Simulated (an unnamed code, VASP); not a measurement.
**Al3Cu: VASP beside the unnamed code**

```
Al Cu
1.0
     3.89235    0.00000    0.00000
     0.00000    3.89235    0.00000
     0.00000    0.00000    3.89235
Al Cu
3 1
Direct
  0.00000 0.50000 0.50000
  0.50000 0.00000 0.50000
  0.50000 0.50000 0.00000
  0.00000 0.00000 0.01285
```

Alike in both runs: task single point; functional PBEsol; k mesh 12 × 12 × 12; occupations gaussian, width 0.15 eV; no spin polarisation.

|  | VASP | unnamed code |
| --- | --- | --- |
| version | VASP 6.6.1 | unnamed code |
| potentials or method | VASP PAW PBE potentials, release 64 (Al, Cu) | scalar-relativistic, plane waves, PAW |
| plane-wave cutoff (eV) | 520 | 420 |
| valence electrons in the cell | 20 | 28 |

The unnamed code gave:

| Property | Result |
| --- | --- |
| gap on the k mesh at the Fermi level (eV) | none |
| pressure (GPa) | 0.0 |
| rms of the force components (eV/Å) | 0.035 |

Q: Which values does VASP return?

A: gap on the k mesh at the Fermi level (eV): none; pressure (GPa): 0.2; rms of the force components (eV/Å): 0.036.

VASP's potentials were made for PBE, not for PBEsol. Atom by atom the forces differ by 0.001 eV/Å (rms over components). A gap of «none» marks a metal or a gap that the smearing closes. VASP's potentials hold 20 valence electrons a cell and the unnamed code's 28, so a difference there can come from the potentials and not from the codes.

Run times:

|  | VASP | unnamed code |
| --- | --- | --- |
| wall time | not given | 6 s |
| run on | 1 core | 1 thread |
| processor | Intel Xeon Platinum 8488C (Sapphire Rapids) | AMD EPYC 9R45 (Zen 5) |
| launch command | `mpirun -np 1 vasp_std > vasp.out` | `dft run input.yaml --threads 1 --pin off --max-ram 2560MiB --backend cpu --events-out ev --progress --plain --runs-dir out` |

Each run was timed once on a shared host, so it is rough. A run may also have computed things that aren't shown. The unnamed code was a development build. These times show the scale of the cost.
